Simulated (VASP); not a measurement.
# PtAu2Se4 (Cmmm) in VASP: single point with PBE

Aim: the single point of PtAu2Se4 with PBE.

All numbers are computed with VASP 6.6.1; they aren't measurements. Logs are shortened: lines on timing, memory, paths and dates and some standing lists are left out, and cuts for length are marked.

### 1 The cell of the first run

Symmetry: Cmmm, No. 65, orthorhombic system. The conventional cell has a = 7.732 Å, b = 11.181 Å, c = 3.828 Å, α = 90.00°, β = 90.00°, γ = 90.00°. Within 3.3 Å of Pt (site symmetry mmm) lie 6 Se at 2.52 to 2.53 Å. Within 3.3 Å of Se (site symmetry m2m) lie 1 Pt at 2.53 Å and 4 Au at 2.73 Å. Se (site symmetry 2mm) has 2 Pt at 2.52 Å and 2 Au at 2.81 Å and 1 Se at 3.29 Å within 3.3 Å. Within 3.6 Å of Au (site symmetry 2/m) lie 6 Se at 2.73 to 2.81 Å.

The cell was generated, and may not be a known phase.

### 2 Single point, PBE

Input file INCAR:

```
ALGO = Normal ; EDIFF = 1E-6
ENCUT = 500 ; GGA = PE
GGA_COMPAT = False ; ISIF = 2
ISMEAR = 0 ; LASPH = True
LCHARG = True ; LELF = True
LREAL = False ; LVHAR = True
LWAVE = False ; NBANDS = 37
NELM = 120 ; PREC = Accurate
SIGMA = 0.1
```

Input file KPOINTS:

```
k-points
0
Gamma
  4 4 4
```

Input file POSCAR:

```
PtAu2Se4
1.0
    3.8657730411     -5.5906635920      0.0000000000
    3.8657730411      5.5906635920      0.0000000000
    0.0000000000      0.0000000000      3.8282784843
Pt Se Au
1 4 2
Direct
    0.0000000000      0.0000000000      0.0000000000
    0.7740950624      0.2259049376      0.0000000000
    0.2126218827      0.2126218827      0.5000000000
    0.7873781173      0.7873781173      0.5000000000
    0.2259049376      0.7740950624      0.0000000000
    0.5000000000      0.0000000000      0.5000000000
    0.0000000000      0.5000000000      0.5000000000
```

Potentials or basis: VASP PAW PBE potentials, release 64 (Pt, Se, Au).

Launch:

```
$ cat potpaw_PBE.64/Pt/POTCAR potpaw_PBE.64/Se/POTCAR potpaw_PBE.64/Au/POTCAR > POTCAR
$ mpirun -np 1 vasp_std > vasp.out
```

OUTCAR:

```text
EDIFF = 1E-6
   ENCUT = 500
   GGA = PE
   ISIF = 2
   ISMEAR = 0
   LASPH = True
   LREAL = False
   NELM = 120
   PREC = Accurate

 ion  position               nearest neighbor table
   1  0.000  0.000  0.000-   3 2.52   4 2.52   3 2.52   4 2.52   2 2.53   5 2.53
   2  0.774  0.226  0.000-   1 2.53   6 2.73   7 2.73   6 2.73   7 2.73
   3  0.213  0.213  0.500-   1 2.52   1 2.52   7 2.81   6 2.81
   4  0.787  0.787  0.500-   1 2.52   1 2.52   7 2.81   6 2.81
   5  0.226  0.774  0.000-   1 2.53   6 2.73   7 2.73   6 2.73   7 2.73
   6  0.500  0.000  0.500-   2 2.73   5 2.73   2 2.73   5 2.73   4 2.81   3 2.81
   7  0.000  0.500  0.500-   2 2.73   5 2.73   2 2.73   5 2.73   4 2.81   3 2.81

  LATTYP: Found a base centered orthorhombic cell.
 ALAT       =     7.7315460822
 B/A-ratio  =     1.4461955041
 C/A-ratio  =     0.4951504452

  Lattice vectors:

 A1 = (   3.8657730411,  -5.5906635920,   0.0000000000)
 A2 = (   3.8657730411,   5.5906635920,   0.0000000000)
 A3 = (   0.0000000000,   0.0000000000,   3.8282784843)

Analysis of symmetry for initial positions (statically):
=====================================================================
 Subroutine PRICEL returns:
 Original cell was already a primitive cell.

 Routine SETGRP: Setting up the symmetry group for a
 base centered orthorhombic supercell.

 Subroutine GETGRP returns: Found  8 space group operations
 (whereof  8 operations were pure point group operations)
 out of a pool of  8 trial point group operations.

The static configuration has the point symmetry D_2h.

Analysis of symmetry for dynamics (positions and initial velocities):
=====================================================================
 Subroutine PRICEL returns:
 Original cell was already a primitive cell.

 Routine SETGRP: Setting up the symmetry group for a
 base centered orthorhombic supercell.

 Subroutine GETGRP returns: Found  8 space group operations
 (whereof  8 operations were pure point group operations)
 out of a pool of  8 trial point group operations.

The dynamic configuration has the point symmetry D_2h.

 Subroutine INISYM returns: Found  8 space group operations
 (whereof  8 operations are pure point group operations),
 and found     1 'primitive' translations

----------------------------------------------------------------------------------------

                                     Primitive cell

  volume of cell :     165.4753

  direct lattice vectors                    reciprocal lattice vectors
     3.865773041 -5.590663592  0.000000000     0.129340237 -0.089434821  0.000000000
     3.865773041  5.590663592  0.000000000     0.129340237  0.089434821  0.000000000
     0.000000000  0.000000000  3.828278484     0.000000000  0.000000000  0.261214017

  length of vectors
     6.797037634  6.797037634  3.828278484     0.157249751  0.157249751  0.261214017

  position of ions in fractional coordinates (direct lattice)
     0.000000000  0.000000000  0.000000000
     0.774095062  0.225904938  0.000000000
     0.212621883  0.212621883  0.500000000
     0.787378117  0.787378117  0.500000000
     0.225904938  0.774095062  0.000000000
     0.500000000  0.000000000  0.500000000
     0.000000000  0.500000000  0.500000000

  ion indices of the primitive-cell ions
   primitive index   ion index
                 1           1
                 2           2
                 3           3
                 4           4
                 5           5
                 6           6
                 7           7

----------------------------------------------------------------------------------------

 KPOINTS: k-points

Automatic generation of k-mesh.
 Grid dimensions read from file:
 generate k-points for:    4    4    4

 Generating k-lattice:

  Cartesian coordinates                     Fractional coordinates (reciprocal lattice)
     0.032335059 -0.022358705  0.000000000     0.250000000  0.000000000  0.000000000
     0.032335059  0.022358705  0.000000000     0.000000000  0.250000000  0.000000000
     0.000000000  0.000000000  0.065303504     0.000000000  0.000000000  0.250000000

  Length of vectors
     0.039312438  0.039312438  0.065303504

  Shift w.r.t. Gamma in fractional coordinates (k-lattice)
     0.000000000  0.000000000  0.000000000

 Subroutine IBZKPT returns following result:
 ===========================================

 Found     21 irreducible k-points:

 Following reciprocal coordinates:
            Coordinates               Weight
  0.000000  0.000000  0.000000      1.000000
  0.250000 -0.000000  0.000000      4.000000
  0.500000 -0.000000  0.000000      2.000000
  0.250000  0.250000  0.000000      2.000000
  0.500000  0.250000  0.000000      4.000000
 -0.250000  0.250000  0.000000      2.000000
[... 13 lines left out ...]
 -0.250000  0.250000  0.500000      2.000000
  0.500000  0.500000  0.500000      1.000000
   k-points           NKPTS =     21   k-points in BZ     NKDIM =     21   number of bands    NBANDS=     37
   number of dos      NEDOS =    301   number of ions     NIONS =      7
   total plane-waves  NPLWV =  70000
   dimension x,y,z NGX =    50 NGY =   50 NGZ =   28
   dimension x,y,z NGXF=   100 NGYF=  100 NGZF=   56
   ions per type =               1   4   2
   NGX,Y,Z   is equivalent  to a cutoff of  12.23, 12.23, 12.16 a.u.
   NGXF,Y,Z  is equivalent  to a cutoff of  24.46, 24.46, 24.32 a.u.
 SYSTEM =  unknown system
   PREC   = accura    normal or accurate (medium, high low for compatibility)
   ISTART =      0    job   : 0-new  1-cont  2-samecut
   ICHARG =      2    charge: 1-file 2-atom 10-const
   ISPIN  =      1    spin polarized calculation?
   LNONCOLLINEAR =      F non collinear calculations
   LSORBIT =      F    spin-orbit coupling
   LASPH  =      T    aspherical Exc in radial PAW
   ENCUT  =  500.0 eV  36.75 Ry    6.06 a.u.  12.39 12.39  6.98*2*pi/ulx,y,z
   NELM   =    120;   NELMIN=  2; NELMDL= -5     # of ELM steps
   EDIFF  = 0.1E-05   stopping-criterion for ELM
   LREAL  =      F    real-space projection
   EDIFFG = 0.1E-04   stopping-criterion for IOM
   NSW    =      0    number of steps for IOM
   IBRION =     -1    ionic relax: 0-MD 1-quasi-New 2-CG
   NFREE  =      0    steps in history (QN), initial steepest desc. (CG)
   ISIF   =      2    stress and relaxation
   ISYM   =      2    0-nonsym 1-usesym 2-fastsym
   POTIM  = 0.5000    time-step for ionic-motion
   TEBEG  =    0.0;   TEEND  =   0.0 temperature during run
   PSTRESS=    0.0 pullay stress
   NELECT =      56.0000    total number of electrons
   NUPDOWN=      -1.0000    fix difference up-down
   EMIN   =  10.00;   EMAX   =-10.00  energy-range for DOS
   EFERMI =   0.00;   METHOD = LEGACY
   ISMEAR =     0;   SIGMA  =   0.10  broadening in eV -4-tet -1-fermi 0-gaus
   EFERMI_NEDOS =   21; number of points for ismear=-14 and -15
   IALGO  =     38    algorithm
   IMIX   =      4    mixing-type and parameters
     AMIX     =   0.40;   BMIX     =  1.00
     AMIX_MAG =   1.60;   BMIX_MAG =  1.00
  volume/ion in A,a.u.               =      23.64       159.53
  Fermi-wavevector in a.u.,A,eV,Ry     =   1.140844  2.155883 17.708337  1.301526
  Thomas-Fermi vector in A             =   2.277546
   LORBIT       =      0    0 simple, 1 ext, 2 COOP (PROOUT), +10 PAW based schemes
   GGA     = PE    functional components
   LHFCALC =     F    Hartree Fock is set to
   AEXX    =    0.0000 exact exchange contribution
   IVDW    =     0    specifies the selected vdW correction
   LEPSILON=     F    determine dielectric tensor
   LRPA    =     F    only Hartree local field effects (RPA)
 non-spin polarized calculation
 Gauss-broadening in eV      SIGMA  =   0.10
  energy-cutoff  :      500.00
  volume of cell :      165.48
 maximum number of plane-waves:      4231
 NGX is ok and might be reduce to    50

 number of electron      55.9999998 magnetization

 Free energy of the ion-electron system (eV)
  ---------------------------------------------------
  ext. energy  EPLUGINS =         0.00000000
  ---------------------------------------------------
  free energy    TOTEN  =       -27.56673229 eV

  energy without entropy =      -27.55293467  energy(sigma->0) =      -27.55983348

 E-fermi :   4.7150     XC(G=0):  -9.8157

 val. band max:        4.7076184507   @ k =   0.2500   0.2500   0.0000
 cond. band min:       4.7359032639   @ k =   0.0000   0.0000   0.0000
 fundamental gap:      0.0282848132
 Fermi energy:         4.7150185993

 k-point     1 :       0.0000    0.0000    0.0000
  band No.  band energies     occupation
      1      -9.8998      2.00000
      2      -8.6133      2.00000
      3      -8.4647      2.00000
      4      -8.2876      2.00000
      5      -2.2878      2.00000
      6      -1.6730      2.00000
[... 29 lines left out ...]
     36      10.8934      0.00000
     37      11.1287      0.00000

 k-point     2 :       0.2500   -0.0000    0.0000
  band No.  band energies     occupation
      1      -9.8127      2.00000
      2      -8.6901      2.00000
      3      -8.5148      2.00000
      4      -8.3179      2.00000
      5      -1.9614      2.00000
      6      -1.4532      2.00000
[... 29 lines left out ...]
     36       9.9489      0.00000
     37      11.3652      0.00000

 k-point     3 :       0.5000   -0.0000    0.0000
  band No.  band energies     occupation
      1      -9.7004      2.00000
      2      -8.8366      2.00000
      3      -8.5284      2.00000
      4      -8.3370      2.00000
      5      -1.6099      2.00000
      6      -1.0388      2.00000
[... 29 lines left out ...]
     36      10.9989      0.00000
     37      11.3313      0.00000
[... 641 lines left out ...]
 k-point    20 :      -0.2500    0.2500    0.5000
  band No.  band energies     occupation
      1      -8.6355      2.00000
      2      -8.6345      2.00000
      3      -8.4457      2.00000
      4      -8.4033      2.00000
      5      -2.1582      2.00000
      6      -1.7043      2.00000
[... 29 lines left out ...]
     36      10.1871      0.00000
     37      11.4021      0.00000

 k-point    21 :       0.5000    0.5000    0.5000
  band No.  band energies     occupation
      1      -8.6323      2.00000
      2      -8.5722      2.00000
      3      -8.4995      2.00000
      4      -8.3987      2.00000
      5      -2.5062      2.00000
      6      -1.9256      2.00000
[... 29 lines left out ...]
     36      10.3874      0.00000
     37      10.9925      0.00000

------------------------ aborting loop because EDIFF is reached ----------------------------------------

  FORCE on cell =-STRESS in cart. coord.  units (eV):
  Direction    XX          YY          ZZ          XY          YZ          ZX
  --------------------------------------------------------------------------------------
  -------------------------------------------------------------------------------------
  Total        1.0520231     -1.7841410     -0.2619327      0.0000000      0.0000000      0.0000000
  in kB       10.1859752    -17.2745416     -2.5361045      0.0000000      0.0000000      0.0000000
  external PRESSURE =      -3.2082237 kB  Pullay stress =       0.0000000 kB

 VOLUME and BASIS-vectors are now :
 -----------------------------------------------------------------------------
  energy-cutoff  :      500.00
  volume of cell :      165.48
      direct lattice vectors                 reciprocal lattice vectors
     3.865773041 -5.590663592  0.000000000     0.129340237 -0.089434821  0.000000000
     3.865773041  5.590663592  0.000000000     0.129340237  0.089434821  0.000000000
     0.000000000  0.000000000  3.828278484     0.000000000  0.000000000  0.261214017

 POSITION                                       TOTAL-FORCE (eV/Angst)
 -----------------------------------------------------------------------------------
      0.00000      0.00000      0.00000         0.000000      0.000000     -0.000000
      3.86577     -3.06475      0.00000         0.000000     -0.076935      0.000000
      1.64390      0.00000      1.91414         0.199206      0.000000     -0.000000
      6.08765      0.00000      1.91414        -0.199206      0.000000     -0.000000
      3.86577      3.06475      0.00000         0.000000      0.076935     -0.000000
      1.93289     -2.79533      1.91414         0.000000      0.000000     -0.000000
      1.93289      2.79533      1.91414         0.000000      0.000000     -0.000000
 -----------------------------------------------------------------------------------
    total drift:                               -0.000000     -0.000000      0.000000

  FREE ENERGIE OF THE ION-ELECTRON SYSTEM (eV)
  ---------------------------------------------------
  free  energy   TOTEN  =       -27.5667322914 eV

  energy  without entropy=      -27.5529346658  energy(sigma->0) =      -27.55983348
```

Wall time 4.1 min (1 thread of Intel Xeon (Emerald Rapids), shared host); peak memory 0.32 GiB.

Results:

* Free energy: -27.5667 eV
* Pressure: -0.3 GPa
* Largest force: 0.199 eV/Å
* Band gap on the k mesh: zero (bands 28 and 29 overlap by 0.90 eV)

Forces on the atoms (eV/Å):
```
Pt   0.000  0.000  0.000
Se   0.000 -0.077  0.000
Se   0.199  0.000  0.000
Se  -0.199  0.000  0.000
Se   0.000  0.077  0.000
Au   0.000  0.000  0.000
Au   0.000  0.000  0.000
```

Caveat: the k points lie up to 0.41 Å⁻¹ apart, too coarse for converged energies and pressures of a metal; spin-orbit coupling is left out, which moves the levels of the heavy elements.

The gap in the log of VASP goes by the Fermi energy; the results here count the filled bands.